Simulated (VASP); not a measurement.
# GaAs in VASP: a series of runs

The runs below take GaAs through single point, with PBE+D3(BJ).

Program: VASP 6.6.1. These are calculated values, not measurements. Logs are shortened: lines on timing, memory, paths and dates and some standing lists are left out, and cuts for length are marked.

### 1 The cell of the first run

The cell holds a slab with vacuum, 4 atoms: a = 4.024 Å, b = 4.024 Å, c = 18.675 Å, α = 90.00°, β = 90.00°, γ = 120.00°.

### 2 Single point, PBE+D3(BJ)

Input file INCAR:

```
PREC = Accurate
ENCUT = 400
EDIFF = 1E-6
ISMEAR = 0
SIGMA = 0.05
LREAL = False
LASPH = True
NELM = 120
ALGO = Normal
ISIF = 2
LWAVE = False
LCHARG = False
LDIPOL = True
IDIPOL = 3
DIPOL = 0.5 0.5 0.376
GGA = PE
IVDW = 12
NBANDS = 26
GGA_COMPAT = False
NELMDL = -8
```

Input file KPOINTS:

```
regular mesh
0
Gamma
  9 9 1
```

Input file POSCAR:

```
GaAs
1.0
    4.0241507464      0.0000000000      0.0000000000
   -2.0120753732      3.4850167751      0.0000000000
    0.0000000000      0.0000000000     18.6752064610
Ga As
2 2
Direct
    0.3333333333      0.6666666667      0.2724255414
    0.6666666667      0.3333333333      0.5105810466
    0.6666666667      0.3333333333      0.2409611915
    0.3333333333      0.6666666667      0.4791166967
```

Potentials or basis: VASP PAW PBE potentials, release 64 (Ga_d, As).

Launch:

```bash
> cat potpaw_PBE.64/Ga_d/POTCAR potpaw_PBE.64/As/POTCAR > POTCAR
> mpirun -np 1 vasp_std > vasp.out
```

OUTCAR:

```text
PREC = Accurate
   ENCUT = 400
   EDIFF = 1E-6
   ISMEAR = 0
   LREAL = False
   LASPH = True
   NELM = 120
   ISIF = 2
   GGA = PE
   IVDW = 12
   NELMDL = -8
 IVDW          = 12

 ion  position               nearest neighbor table
   1  0.333  0.667  0.272-   3 2.40   3 2.40   3 2.40
   2  0.667  0.333  0.511-   4 2.40   4 2.40   4 2.40
   3  0.667  0.333  0.241-   1 2.40   1 2.40   1 2.40
   4  0.333  0.667  0.479-   2 2.40   2 2.40   2 2.40

  LATTYP: Found a hexagonal cell.
 ALAT       =     4.0241507464
 C/A-ratio  =     4.6407820278

  Lattice vectors:

 A1 = (   4.0241507464,   0.0000000000,   0.0000000000)
 A2 = (  -2.0120753732,   3.4850167751,   0.0000000000)
 A3 = (   0.0000000000,   0.0000000000,  18.6752064610)

Analysis of symmetry for initial positions (statically):
=====================================================================
 Subroutine PRICEL returns:
 Original cell was already a primitive cell.

 Routine SETGRP: Setting up the symmetry group for a
 hexagonal supercell.

 Subroutine GETGRP returns: Found  6 space group operations
 (whereof  6 operations were pure point group operations)
 out of a pool of 24 trial point group operations.

The static configuration has the point symmetry C_3v.

Analysis of symmetry for dynamics (positions and initial velocities):
=====================================================================
 Subroutine PRICEL returns:
 Original cell was already a primitive cell.

 Routine SETGRP: Setting up the symmetry group for a
 hexagonal supercell.

 Subroutine GETGRP returns: Found  6 space group operations
 (whereof  6 operations were pure point group operations)
 out of a pool of 24 trial point group operations.

The dynamic configuration has the point symmetry C_3v.

 Subroutine INISYM returns: Found  6 space group operations
 (whereof  6 operations are pure point group operations),
 and found     1 'primitive' translations

----------------------------------------------------------------------------------------

                                     Primitive cell

  volume of cell :     261.9054

  direct lattice vectors                    reciprocal lattice vectors
     4.024150746  0.000000000  0.000000000     0.248499637  0.143471332  0.000000000
    -2.012075373  3.485016775  0.000000000     0.000000000  0.286942665  0.000000000
     0.000000000  0.000000000 18.675206461     0.000000000  0.000000000  0.053546931

  length of vectors
     4.024150746  4.024150746 18.675206461     0.286942665  0.286942665  0.053546931

  position of ions in fractional coordinates (direct lattice)
     0.333333333  0.666666667  0.272425541
     0.666666667  0.333333333  0.510581047
     0.666666667  0.333333333  0.240961191
     0.333333333  0.666666667  0.479116697

  ion indices of the primitive-cell ions
   primitive index   ion index
                 1           1
                 2           2
                 3           3
                 4           4

----------------------------------------------------------------------------------------

 KPOINTS: regular mesh

Automatic generation of k-mesh.
 Grid dimensions read from file:
 generate k-points for:    9    9    1

 Generating k-lattice:

  Cartesian coordinates                     Fractional coordinates (reciprocal lattice)
     0.027611071  0.015941259  0.000000000     0.111111111  0.000000000  0.000000000
     0.000000000  0.031882518  0.000000000     0.000000000  0.111111111  0.000000000
     0.000000000  0.000000000  0.053546931     0.000000000  0.000000000  1.000000000

  Length of vectors
     0.031882518  0.031882518  0.053546931

  Shift w.r.t. Gamma in fractional coordinates (k-lattice)
     0.000000000  0.000000000  0.000000000

 Subroutine IBZKPT returns following result:
 ===========================================

 Found     12 irreducible k-points:

 Following reciprocal coordinates:
            Coordinates               Weight
  0.000000  0.000000  0.000000      1.000000
  0.111111  0.000000  0.000000      6.000000
  0.222222  0.000000  0.000000      6.000000
  0.333333  0.000000  0.000000      6.000000
  0.444444  0.000000  0.000000      6.000000
  0.111111  0.111111  0.000000      6.000000
  0.222222  0.111111  0.000000     12.000000
  0.333333  0.111111  0.000000     12.000000
  0.444444  0.111111  0.000000      6.000000
  0.222222  0.222222  0.000000      6.000000
  0.333333  0.222222  0.000000     12.000000
  0.333333  0.333333  0.000000      2.000000
   k-points           NKPTS =     12   k-points in BZ     NKDIM =     12   number of bands    NBANDS=     26
   number of dos      NEDOS =    301   number of ions     NIONS =      4
   total plane-waves  NPLWV =  98784
   dimension x,y,z NGX =    28 NGY =   28 NGZ =  126
   dimension x,y,z NGXF=    56 NGYF=   56 NGZF=  252
   ions per type =               2   2
   NGX,Y,Z   is equivalent  to a cutoff of  11.57, 11.57, 11.22 a.u.
   NGXF,Y,Z  is equivalent  to a cutoff of  23.13, 23.13, 22.43 a.u.
 SYSTEM =  unknown system
   PREC   = accura    normal or accurate (medium, high low for compatibility)
   ISTART =      0    job   : 0-new  1-cont  2-samecut
   ICHARG =      2    charge: 1-file 2-atom 10-const
   ISPIN  =      1    spin polarized calculation?
   LNONCOLLINEAR =      F non collinear calculations
   LSORBIT =      F    spin-orbit coupling
   LASPH  =      T    aspherical Exc in radial PAW
   ENCUT  =  400.0 eV  29.40 Ry    5.42 a.u.   6.56  6.56 30.45*2*pi/ulx,y,z
   NELM   =    120;   NELMIN=  2; NELMDL= -8     # of ELM steps
   EDIFF  = 0.1E-05   stopping-criterion for ELM
   LREAL  =      F    real-space projection
   EDIFFG = 0.1E-04   stopping-criterion for IOM
   NSW    =      0    number of steps for IOM
   IBRION =     -1    ionic relax: 0-MD 1-quasi-New 2-CG
   NFREE  =      0    steps in history (QN), initial steepest desc. (CG)
   ISIF   =      2    stress and relaxation
   ISYM   =      2    0-nonsym 1-usesym 2-fastsym
   POTIM  = 0.5000    time-step for ionic-motion
   TEBEG  =    0.0;   TEEND  =   0.0 temperature during run
   PSTRESS=    0.0 pullay stress
   NELECT =      36.0000    total number of electrons
   NUPDOWN=      -1.0000    fix difference up-down
   EMIN   =  10.00;   EMAX   =-10.00  energy-range for DOS
   EFERMI =   0.00;   METHOD = LEGACY
   ISMEAR =     0;   SIGMA  =   0.05  broadening in eV -4-tet -1-fermi 0-gaus
   EFERMI_NEDOS =   21; number of points for ismear=-14 and -15
   IALGO  =     38    algorithm
   IMIX   =      4    mixing-type and parameters
     AMIX     =   0.40;   BMIX     =  1.00
     AMIX_MAG =   1.60;   BMIX_MAG =  1.00
  volume/ion in A,a.u.               =      65.48       441.86
  Fermi-wavevector in a.u.,A,eV,Ry     =   0.844878  1.596588  9.712102  0.713819
  Thomas-Fermi vector in A             =   1.959977
   LORBIT       =      0    0 simple, 1 ext, 2 COOP (PROOUT), +10 PAW based schemes
   GGA     = PE    functional components
   LHFCALC =     F    Hartree Fock is set to
   AEXX    =    0.0000 exact exchange contribution
   IVDW    =    12    specifies the selected vdW correction
   LEPSILON=     F    determine dielectric tensor
   LRPA    =     F    only Hartree local field effects (RPA)
 non-spin polarized calculation
 Gauss-broadening in eV      SIGMA  =   0.05
  energy-cutoff  :      400.00
  volume of cell :      261.91
 maximum number of plane-waves:      4837
 NGX is ok and might be reduce to    28
   NGX = 13   NGY = 13   NGZ = 61

 number of electron      36.0000011 magnetization

 dipolmoment           0.000000      0.000000     -0.141357 electrons x Angstroem

 Free energy of the ion-electron system (eV)
  ---------------------------------------------------
  ext. energy  EPLUGINS =         0.00000000
  ---------------------------------------------------
  free energy    TOTEN  =       -14.97190188 eV

  energy without entropy =      -14.97190177  energy(sigma->0) =      -14.97190182

 E-fermi :  -1.6365     XC(G=0):  -4.2516

 val. band max:       -1.7901884773   @ k =   0.3333   0.3333   0.0000
 cond. band min:      -1.4883217898   @ k =   0.0000   0.0000   0.0000
 fundamental gap:      0.3018666875
 Fermi energy:        -1.6364603156

 k-point     1 :       0.0000    0.0000    0.0000
  band No.  band energies     occupation
      1     -17.2345      2.00000
      2     -17.1339      2.00000
      3     -17.1339      2.00000
      4     -17.0720      2.00000
      5     -17.0720      2.00000
      6     -16.1961      2.00000
[... 18 lines left out ...]
     25       2.7958      0.00000
     26       3.3203      0.00000

 k-point     2 :       0.1111    0.0000    0.0000
  band No.  band energies     occupation
      1     -17.2307      2.00000
      2     -17.1376      2.00000
      3     -17.1330      2.00000
      4     -17.0738      2.00000
      5     -17.0687      2.00000
      6     -16.1924      2.00000
[... 18 lines left out ...]
     25       2.8622      0.00000
     26       3.1891      0.00000

 k-point     3 :       0.2222    0.0000    0.0000
  band No.  band energies     occupation
      1     -17.2222      2.00000
      2     -17.1461      2.00000
      3     -17.1313      2.00000
      4     -17.0782      2.00000
      5     -17.0597      2.00000
      6     -16.1843      2.00000
[... 224 lines left out ...]
 k-point    11 :       0.3333    0.2222    0.0000
  band No.  band energies     occupation
      1     -17.2051      2.00000
      2     -17.1590      2.00000
      3     -17.1326      2.00000
      4     -17.0843      2.00000
      5     -17.0439      2.00000
      6     -16.1685      2.00000
[... 18 lines left out ...]
     25       4.4501      0.00000
     26       4.9701      0.00000

 k-point    12 :       0.3333    0.3333    0.0000
  band No.  band energies     occupation
      1     -17.2013      2.00000
      2     -17.1607      2.00000
      3     -17.1335      2.00000
      4     -17.0840      2.00000
      5     -17.0443      2.00000
      6     -16.1649      2.00000
[... 18 lines left out ...]
     25       4.8669      0.00000
     26       5.0208      0.00000

------------------------ aborting loop because EDIFF is reached ----------------------------------------

 vacuum level on the upper side and lower side of the slab       (xc-potential included)        -0.895         0.866

 Edisp (eV)   -0.70052

 E8    (eV) :    -0.3201

  FORCE on cell =-STRESS in cart. coord.  units (eV):
  Direction    XX          YY          ZZ          XY          YZ          ZX
  --------------------------------------------------------------------------------------
  -------------------------------------------------------------------------------------
  Total      -0.06479    -0.06479    -0.78880     0.00000    -0.00000     0.00000
  in kB      -0.39633    -0.39633    -4.82539     0.00000    -0.00000     0.00000
  external pressure =       -1.87 kB  Pullay stress =        0.00 kB

 VOLUME and BASIS-vectors are now :
 -----------------------------------------------------------------------------
  energy-cutoff  :      400.00
  volume of cell :      261.91
      direct lattice vectors                 reciprocal lattice vectors
     4.024150746  0.000000000  0.000000000     0.248499637  0.143471332  0.000000000
    -2.012075373  3.485016775  0.000000000     0.000000000  0.286942665  0.000000000
     0.000000000  0.000000000 18.675206461     0.000000000  0.000000000  0.053546931

 POSITION                                       TOTAL-FORCE (eV/Angst)
 -----------------------------------------------------------------------------------
     -0.00000      2.32334      5.08760         0.000000     -0.000000      0.161119
      2.01208      1.16167      9.53521        -0.000000     -0.000000     -0.043203
      2.01208      1.16167      4.50000        -0.000000      0.000000      0.005610
     -0.00000      2.32334      8.94760        -0.000000     -0.000000     -0.123526
 -----------------------------------------------------------------------------------
    total drift:                               -0.000000      0.000000     -0.001202

  FREE ENERGIE OF THE ION-ELECTRON SYSTEM (eV)
  ---------------------------------------------------
  free  energy   TOTEN  =       -15.6724186290 eV

  energy  without entropy=      -15.6724185197  energy(sigma->0) =      -15.67241857

 vacuum level on the upper side and lower side of the slab         2.015         3.838
```

Wall time 94 s (1 thread of Intel Xeon (Emerald Rapids), shared host); peak memory 0.32 GiB.

Results:

```yaml
Free_energy: -15.6724 eV
Largest_force: 0.161 eV/Å
Band_gap_on_the_k_mesh: 0.30 eV (least direct gap 0.33 eV)
Dispersion_energy_per_atom: -0.175 eV
```

Forces on the atoms (eV/Å):
```
Ga   0.000  0.000  0.161
Ga   0.000  0.000 -0.043
As   0.000  0.000  0.006
As   0.000  0.000 -0.124
```

Caveat: semilocal functionals underestimate gaps, and a narrow one can read as zero.

### 3 Single point, PBE+D3(BJ) (layers slid over each other)

Input file INCAR:

```
PREC = Accurate
ENCUT = 400
EDIFF = 1E-6
ISMEAR = 0
SIGMA = 0.05
LREAL = F
LASPH = T
NELM = 120
ALGO = Normal
ISIF = 2
LWAVE = F
LCHARG = F
LDIPOL = T
IDIPOL = 3
DIPOL = 0.5 0.5 0.362
GGA = PE
IVDW = 12
NBANDS = 26
GGA_COMPAT = F
NELMDL = -8
```

Input file KPOINTS:

```
Automatic mesh
0
Gamma
  9 9 1
```

Input file POSCAR:

```
GaAs
1.0
    4.0241507464      0.0000000000      0.0000000000
   -2.0120753732      3.4850167751      0.0000000000
    0.0000000000      0.0000000000     18.6752064610
Ga As
2 2
Direct
    0.3333333333      0.6666666667      0.2724255414
    1.0000000000      0.0000000000      0.4827366423
    0.6666666667      0.3333333333      0.2409611915
    0.6666666667      0.3333333333      0.4512722924
```

Potentials or basis: VASP PAW PBE potentials, release 64 (Ga_d, As).

Launch:

```bash
> cat potpaw_PBE.64/Ga_d/POTCAR potpaw_PBE.64/As/POTCAR > POTCAR
> mpirun -np 1 vasp_std > vasp.out
```

It took 1.8 min on 1 thread of Intel Xeon 8481C, shared host; peak memory 0.32 GiB.

It converged, with:

```yaml
Free_energy: -15.6169 eV
Largest_force: 0.174 eV/Å
Band_gap_on_the_k_mesh: 0.40 eV (least direct gap 0.91 eV)
Dispersion_energy_per_atom: -0.192 eV
```

Forces in eV/Å, atoms in the order of the input:
```
Ga   0.000  0.000  0.054
Ga   0.000  0.000  0.174
As   0.000  0.000 -0.161
As   0.000  0.000 -0.067
```

Levels at points of the mesh, in eV from the valence-band top:
```tsv
k point	band 14	band 15	band 16	band 17	band 18	band 19	band 20	band 21	band 22	band 23
(0.00, 0.00, 0.00)	-2.45	-0.96	-0.96	-0.51	-0.51	0.40	0.80	2.64	4.13	4.14
```

Caveat: the cell differs from its parent crystal (layers slid over each other); semilocal functionals underestimate gaps, and a narrow one can read as zero.

(Continued in part 2 of 3.)
